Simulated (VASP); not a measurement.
# AlSi10O24 (a cell with a defect) in VASP: a series of runs

AlSi10O24 (a cell with a defect) is run at these levels: PBE; tasks: single point.

Everything below comes from runs of VASP 6.6.1. Logs are shortened: lines on timing, memory, paths and dates and some standing lists are left out, and cuts for length are marked.

### Step 1. The cell of the first run

The cell holds a defect, 35 atoms: a = 7.454 Å, b = 7.454 Å, c = 10.042 Å, α = 70.32°, β = 70.32°, γ = 71.37°.

### Step 2. Single point, PBE, collinear spin

INCAR reads:

```
SYSTEM = AlSi10O24
PREC     = Accurate       ! precision mode
ENCUT    = 520            ! plane-wave cutoff, eV
EDIFF    = 1E-6           ! SCF threshold, eV
ISMEAR   = -1             ! smearing method
SIGMA    = 0.01           ! smearing width, eV
LREAL    = Auto         
LASPH    = .TRUE.         ! aspherical terms in the spheres
NELM     = 200            ! most SCF steps
ALGO     = Normal         ! electronic algorithm
ISIF     = 2              ! what is computed and relaxed
LWAVE    = .FALSE.        ! write WAVECAR
LCHARG   = .FALSE.        ! write CHGCAR
ISPIN    = 2              ! spin polarisation
MAGMOM   = 0 0 0 0 0 0 0 0 0 0 0 0.06 0 0 0 0 0.66 0.08 0 0 0 0 0.03 0 0 0 0 0 0 0 0 0 0 0 0.01 ! initial moments
LORBIT   = 11             ! projections on sites
NUPDOWN  = 1.0            ! fixed moment
GGA      = PE             ! functional
NELECT   = 191.0        
NBANDS   = 120            ! bands
GGA_COMPAT= .FALSE.
```

KPOINTS reads:

```
Automatic mesh
0
Gamma
  1 1 1
  0.25 0.25 0.25
```

POSCAR reads:

```
AlSi10O24
1.0
   -2.5104095100      4.3481568300      5.5092742100
    5.0208190300      0.0000000000      5.5092742100
    5.0208190300      8.6963136500      0.0000000000
Si Al O
10 1 24
Direct
    0.4049051236      0.9330335448      0.0312988966
   -0.0038893310     -0.0044507875      0.2647280806
    0.5106567870      0.4911169113      0.0139504172
    0.0934464803      0.5617307467      0.4484576115
    0.5950320730      0.0601614902      0.2129547418
    0.4020010713      0.9144536419      0.5543249117
    0.9228024996      0.4152935398      0.7930934056
    0.0107808042     -0.0091648019      0.7614510745
    0.1066189352      0.5659849067      0.9602350473
    0.6225198021      0.0776831381      0.6969137171
    0.8281938215      0.4464423161      0.3001772341
   -0.0555021911      0.5190215046      0.3866585736
    0.5519671996      0.9772286035      0.0983996306
    0.0696924658      0.8069567653      0.3878241246
    0.5731685066      0.2967480772      0.1392126011
    0.1798991869      0.0175839948      0.1146712460
    0.5923637795      0.5762696475      0.2894147437
    0.3100176435      0.4360955183      0.4147493767
    0.8240299401      0.9630646253      0.2119639035
    0.4339762576      0.6998465949      0.0546952641
    0.9157208034      0.1904267158      0.3181953234
    0.4487945833      0.0152885069      0.3720150741
    0.9512867761      0.5440733541      0.1129609564
    0.0708191013      0.4440770342      0.8677182936
    0.5655691190      0.9723670368      0.6019139814
    0.0983007700      0.8002252084      0.8821668749
    0.6566911026      0.2871005479      0.6266237990
    0.1785596954      0.0545577627      0.6151803691
    0.6984636879      0.5108035851      0.8737696972
    0.3319907736      0.4590257621      0.9738230923
    0.8298115889      0.9285303688      0.7450855998
    0.3916207013      0.6972563034      0.6122311116
    0.9369645552      0.1795434939      0.8336602682
    0.4485812699      0.0410022755      0.8589125908
    0.9781690703      0.5317973396      0.6266064789
```

Potentials or basis: VASP PAW PBE potentials, release 64 (Si, Al, O).

Launch:

```
> cat potpaw_PBE.64/Si/POTCAR potpaw_PBE.64/Al/POTCAR potpaw_PBE.64/O/POTCAR > POTCAR
> mpirun -np 1 vasp_std > vasp.out
```

OUTCAR:

```text
SYSTEM = AlSi10O24
   PREC = Accurate
   ENCUT = 520
   EDIFF = 1E-6
   ISMEAR = -1
   LREAL = Auto
   LASPH = .TRUE.
   NELM = 200
   ISIF = 2
   ISPIN = 2
   LORBIT = 11
   NUPDOWN = 1.0
   GGA = PE
   NELECT = 191.0

 ion  position               nearest neighbor table
   1  0.405  0.933  0.031-  34 1.61  13 1.63  20 1.63  16 1.63
   2  0.996  0.996  0.265-  21 1.58  14 1.61  19 1.65  16 1.66   5 3.07   4 3.13
   3  0.511  0.491  0.014-  20 1.62  30 1.62  29 1.62  15 1.62   9 3.08   7 3.13
   4  0.093  0.562  0.448-  18 1.57  12 1.59  35 1.68  14 1.69   2 3.13
   5  0.595  0.060  0.213-  22 1.60  19 1.63  13 1.63  15 1.64   2 3.07
   6  0.402  0.914  0.554-  32 1.54  25 1.66  22 1.69  28 1.69   8 2.97
   7  0.923  0.415  0.793-  35 1.58  24 1.63  29 1.64  33 1.64   8 3.12   9 3.12   3 3.13
   8  0.011  0.991  0.761-  28 1.62  31 1.63  26 1.64  33 1.65   6 2.97  10 3.00   7 3.12   9 3.13

   9  0.107  0.566  0.960-  23 1.57  24 1.63  30 1.64  26 1.65   3 3.08   7 3.12   8 3.13
  10  0.623  0.078  0.697-  27 1.55  25 1.64  31 1.70  34 1.71   8 3.00
  11  0.828  0.446  0.300-  12 1.71  17 1.73  21 1.78  23 1.80
  12  0.944  0.519  0.387-   4 1.59  11 1.71
  13  0.552  0.977  0.098-   1 1.63   5 1.63
  14  0.070  0.807  0.388-   2 1.61   4 1.69
  15  0.573  0.297  0.139-   3 1.62   5 1.64
  16  0.180  0.018  0.115-   1 1.63   2 1.66
  17  0.592  0.576  0.289-  11 1.73
  18  0.310  0.436  0.415-   4 1.57
  19  0.824  0.963  0.212-   5 1.63   2 1.65
  20  0.434  0.700  0.055-   3 1.62   1 1.63
  21  0.916  0.190  0.318-   2 1.58  11 1.78
  22  0.449  0.015  0.372-   5 1.60   6 1.69
  23  0.951  0.544  0.113-   9 1.57  11 1.80
  24  0.071  0.444  0.868-   7 1.63   9 1.63
  25  0.566  0.972  0.602-  10 1.64   6 1.66
  26  0.098  0.800  0.882-   8 1.64   9 1.65
  27  0.657  0.287  0.627-  10 1.55
  28  0.179  0.055  0.615-   8 1.62   6 1.69
  29  0.698  0.511  0.874-   3 1.62   7 1.64
  30  0.332  0.459  0.974-   3 1.62   9 1.64
  31  0.830  0.929  0.745-   8 1.63  10 1.70
  32  0.392  0.697  0.612-   6 1.54
  33  0.937  0.180  0.834-   7 1.64   8 1.65
  34  0.449  0.041  0.859-   1 1.61  10 1.71
  35  0.978  0.532  0.627-   7 1.58   4 1.68

  LATTYP: Found a base centered monoclinic cell.
 ALAT       =    12.1085520629
 B/A-ratio  =     0.7181959996
 C/A-ratio  =     0.8293013073
 COS(beta)  =    -0.4146506542

  Lattice vectors:

 A1 = (   2.5104095100,  -4.3481568300,  -5.5092742100)
 A2 = (  -5.0208190300,   0.0000000000,  -5.5092742100)
 A3 = (   5.0208190300,   8.6963136500,   0.0000000000)

Analysis of symmetry for initial positions (statically):
=====================================================================
 Subroutine PRICEL returns:
 Original cell was already a primitive cell.

 Routine SETGRP: Setting up the symmetry group for a
 base centered monoclinic supercell.

 Subroutine GETGRP returns: Found  1 space group operations
 (whereof  1 operations were pure point group operations)
 out of a pool of  4 trial point group operations.

The static configuration has the point symmetry C_1 .

Analysis of symmetry for dynamics (positions and initial velocities):
=====================================================================
 Subroutine PRICEL returns:
 Original cell was already a primitive cell.

 Routine SETGRP: Setting up the symmetry group for a
 base centered monoclinic supercell.

 Subroutine GETGRP returns: Found  1 space group operations
 (whereof  1 operations were pure point group operations)
 out of a pool of  4 trial point group operations.

The dynamic configuration has the point symmetry C_1 .

Analysis of structural, dynamic, and magnetic symmetry:
=====================================================================
 Subroutine PRICEL returns:
 Original cell was already a primitive cell.

 Routine SETGRP: Setting up the symmetry group for a
 base centered monoclinic supercell.

 Subroutine GETGRP returns: Found  1 space group operations
 (whereof  1 operations were pure point group operations)
 out of a pool of  4 trial point group operations.

[... 41 lines left out ...]
  ---------------------------------------------------
  free energy    TOTEN  =      -253.55303730 eV

  energy without entropy =     -253.55303730  energy(sigma->0) =     -253.55303730

 E-fermi :   2.5765     XC(G=0):  -8.9414

 val. band max:        2.3371183354   @ k =   0.2500   0.2500   0.2500
 cond. band min:       3.2904382051   @ k =   0.2500   0.2500   0.2500
 fundamental gap:      0.9533198697
 Fermi energy:         2.4655234067

 spin component 1

 k-point     1 :       0.2500    0.2500    0.2500
  band No.  band energies     occupation
      1     -19.5690      1.00000
      2     -19.1669      1.00000
      3     -18.9178      1.00000
      4     -18.7670      1.00000
      5     -18.7050      1.00000
      6     -18.3029      1.00000
[... 99 lines left out ...]
    106       9.0494      0.00000
    107       9.1400      0.00000
 Fermi energy:         2.5765348959

 spin component 2

 k-point     1 :       0.2500    0.2500    0.2500
  band No.  band energies     occupation
      1     -19.5680      1.00000
      2     -19.1657      1.00000
      3     -18.9171      1.00000
      4     -18.7661      1.00000
      5     -18.7040      1.00000
      6     -18.3017      1.00000
[... 99 lines left out ...]
    106       9.0582      0.00000
    107       9.1479      0.00000
 [bands above 107 left out]

------------------------ aborting loop because EDIFF is reached ----------------------------------------

  FORCE on cell =-STRESS in cart. coord.  units (eV):
  Direction    XX          YY          ZZ          XY          YZ          ZX
  --------------------------------------------------------------------------------------
  -------------------------------------------------------------------------------------
  Total       32.3610109     33.7760240     27.1651466      1.4337401      2.1746353      1.6034932
  in kB      107.7701567    112.4825000     90.4666456      4.7747086      7.2420727      5.3400284
  external PRESSURE =     103.5731008 kB  Pullay stress =       0.0000000 kB

 VOLUME and BASIS-vectors are now :
 -----------------------------------------------------------------------------
  energy-cutoff  :      520.00
  volume of cell :      481.10
      direct lattice vectors                 reciprocal lattice vectors
    -2.510409510  4.348156830  5.509274210    -0.099585346  0.057495626  0.090756056
     5.020819030  0.000000000  5.509274210     0.099585346 -0.057495626  0.090756056
     5.020819030  8.696313650  0.000000000     0.049792673  0.086243439 -0.045378028

 POSITION                                       TOTAL-FORCE (eV/Angst)
 -----------------------------------------------------------------------------------
      3.82526      2.03278      7.37107         0.000453      0.024322     -0.021953
      3.82698      6.63340     10.97260        -0.031008     -0.018249      0.009353
      1.25389      2.34173      5.51905         0.016512      0.016126      0.017462
      4.83738      4.30625      3.60955         0.125262     -0.007911     -0.014805
     -0.12251      4.43921      3.60964        -0.013166     -0.020472      0.016432
      6.36528      6.56855      7.25271         0.053236     -0.073634      0.146195
[... 27 lines left out ...]
      3.39219      9.41988      2.69725        -0.048568     -0.029309      0.027148
      3.36053      9.70240      8.31882        -0.037071     -0.050953      0.009754
 -----------------------------------------------------------------------------------
    total drift:                               -0.031000      0.008565      0.008625

  FREE ENERGIE OF THE ION-ELECTRON SYSTEM (eV)
  ---------------------------------------------------
  free  energy   TOTEN  =      -253.5530373015 eV

  energy  without entropy=     -253.5530373015  energy(sigma->0) =     -253.55303730

 total charge

# of ion       s       p       d       tot
------------------------------------------
    1        0.645   1.000   0.000   1.645
    2        0.653   1.009   0.000   1.662
    3        0.645   1.003   0.000   1.647
    4        0.666   1.013   0.000   1.679
    5        0.645   0.998   0.000   1.643
    6        0.668   0.998   0.000   1.667
[... 27 lines left out ...]
   34        1.549   3.678   0.000   5.227
   35        1.549   3.710   0.000   5.259
--------------------------------------------------
tot         44.220  98.120   0.000 142.340

 magnetization (x)

# of ion       s       p       d       tot
------------------------------------------
    1       -0.000  -0.000   0.000  -0.000
    2       -0.000  -0.000   0.000  -0.000
    3        0.000   0.000   0.000   0.000
    4        0.000   0.003   0.000   0.003
    5       -0.000  -0.000   0.000  -0.000
    6       -0.000  -0.000   0.000  -0.000
[... 27 lines left out ...]
   34       -0.000  -0.000   0.000  -0.000
   35        0.000   0.002   0.000   0.002
--------------------------------------------------
tot          0.023   0.785   0.000   0.808
```

Wall time 7.5 min (1 thread of Oxide Virtual Turin-like, shared host); peak memory 0.72 GiB.

Results:

```
Free energy                                           : -253.5530 eV
Largest force                                         : 0.172 eV/Å
Net moment                                            : 1.00 μB per cell
Site moments                                          : Si -0.00, +0.00 (each value once); Al -0.00; O +0.01, +0.00, -0.00, +0.56, +0.20, +0.02 (each value once) μB
Valence electrons inside the program's atomic spheres : Si 1.65, 1.66, 1.68, 1.64, 1.67 (each value once); Al 0.80; O 5.25, 5.26, 5.23, 5.24, 4.92, 5.05, 5.27, 5.22, 5.09, 5.21, 5.10 (each value once)
```

Forces on the atoms (eV/Å):
```
Si   0.000  0.024 -0.022
Si  -0.031 -0.018  0.009
Si   0.017  0.016  0.017
Si   0.125 -0.008 -0.015
Si  -0.013 -0.020  0.016
Si   0.053 -0.074  0.146
Si   0.012 -0.003 -0.004
Si   0.027  0.025  0.002
Si  -0.061 -0.020  0.030
Si  -0.034  0.039 -0.137
Al  -0.032  0.021  0.030
O   -0.021 -0.046 -0.014
O    0.012 -0.003 -0.013
O   -0.021  0.015 -0.030
O   -0.024  0.001 -0.020
O    0.007  0.012 -0.017
O    0.027 -0.019 -0.003
O   -0.103  0.064  0.052
O    0.004  0.014  0.004
O    0.000 -0.007 -0.002
O    0.056 -0.014  0.031
O    0.024  0.050 -0.038
O    0.039  0.028 -0.067
O   -0.004 -0.012  0.005
O    0.032 -0.014  0.009
O   -0.011  0.001 -0.006
O    0.075 -0.023  0.148
O   -0.024 -0.007  0.027
O   -0.009  0.019  0.002
O    0.018 -0.010 -0.014
O    0.007 -0.016 -0.034
O   -0.063  0.066 -0.127
O    0.000 -0.003 -0.002
O   -0.049 -0.029  0.027
O   -0.037 -0.051  0.010
```

Caveat: the k points lie up to 0.92 Å⁻¹ apart, too coarse for converged energies, forces and pressures; the cell carries a net charge on a neutralising background, which shifts energy and pressure; the cell is charged against a uniform background, so pressure and absolute levels hang on convention; the total moment is fixed, so each spin has its own Fermi level and the state may be an excited one.

(Continued in part 2 of 2.)
